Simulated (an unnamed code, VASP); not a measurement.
One calculation of Ca5O, two programs

The input INCAR:

```
SYSTEM = Ca5O
PREC = Accurate
ENCUT = 600
EDIFF = 1E-7
ISMEAR = 0
SIGMA = 0.1
LREAL = .False.
LASPH = .True.
NELM = 100
ALGO = Normal
ISIF = 3
LWAVE = .False.
LCHARG = .False.
GGA = PE
IBRION = 2
NSW = 100
EDIFFG = -0.01
```

KPOINTS

```
Automatic mesh
0
Gamma
  6 6 6
  0 0 0
```

Contents of POSCAR:

```
Ca5O
1.0
    6.7944086222      0.0000000000      0.0000000000
   -3.3972043111      5.8841304705      0.0000000000
    0.0000000000      0.0000000000      6.4839011916
Ca O
5 1
Direct
    0.5000000000      0.0000000000      0.5000000000
    0.5000000000      0.5000000000      0.5000000000
    0.0000000000      0.5000000000      0.5000000000
    0.3333333333      0.6666666667      0.0000000000
    0.6666666667      0.3333333333      0.0000000000
    0.0000000000      0.0000000000      0.0000000000
```

Input for the unnamed code:

```yaml
crystal:
  lattice:
    - [6.7944086222, 0.0, 0.0]
    - [-3.3972043111, 5.8841304705, 0.0]
    - [0.0, 0.0, 6.4839011916]
  atoms:
    - { symbol: Ca, position: [0.5, 0.0, 0.5] }
    - { symbol: Ca, position: [0.5, 0.5, 0.5] }
    - { symbol: Ca, position: [0.0, 0.5, 0.5] }
    - { symbol: Ca, position: [0.3333333333, 0.6666666667, 0.0] }
    - { symbol: Ca, position: [0.6666666667, 0.3333333333, 0.0] }
    - { symbol: O, position: [0.0, 0.0, 0.0] }
basis:
  ecutwfc: 420
kpoints:
  mp_grid: { grid: [6, 6, 6] }
hamiltonian:
  xc: pbe
scf:
  occupations: { method: gaussian, width: 0.1 }
output:
  forces: true
  stress: true
  eigenvalues: true
  write_density: true
  write_potential: true
  elf: true
  volumetric_format: npy
relax:
  adjacent_minimum: "off"
  f_tol: 0.01
  max_steps: 80
  cell: { stress_tol: 0.05 }
```

Change from the starting cell: species swapped into the DyZn5 type (P6/mmm, No. 191).

Alike in both runs: task relaxation of cell and atoms; functional PBE; k mesh 6 × 6 × 6; occupations gaussian, width 0.1 eV; no spin polarisation.

|  | VASP | unnamed code |
| --- | --- | --- |
| version | VASP 6.6.1 | unnamed code |
| potentials or method | VASP PAW PBE potentials, release 64 (Ca_sv, O) | scalar-relativistic, plane waves, PAW |
| plane-wave cutoff (eV) | 600 | 420 |
| valence electrons in the cell | 56 | 56 |

```tsv
	VASP	unnamed code	unnamed code less VASP
gap on the k mesh at the Fermi level, each at its own relaxed structure (eV)	none	none	-
relaxed volume (Å³/atom)	43.63	43.59	-0.042
relaxed length of the cell vector where the two differ most in proportion (Å)	6.510	6.505	-0.0049
```

A gap of «none» marks a metal or a gap that the smearing closes.

How long it took:

- unnamed code: 62 s of wall time on 1 thread of an Arm Neoverse V1, started by `dft run input.yaml --threads 1 --pin off --max-ram 2048MiB --backend cpu --events-out ev --progress --plain --runs-dir out`.

Each run was timed once on a shared host, so it is rough. The unnamed code's time covers its whole relaxation, of 4 steps. The unnamed code was a development build.
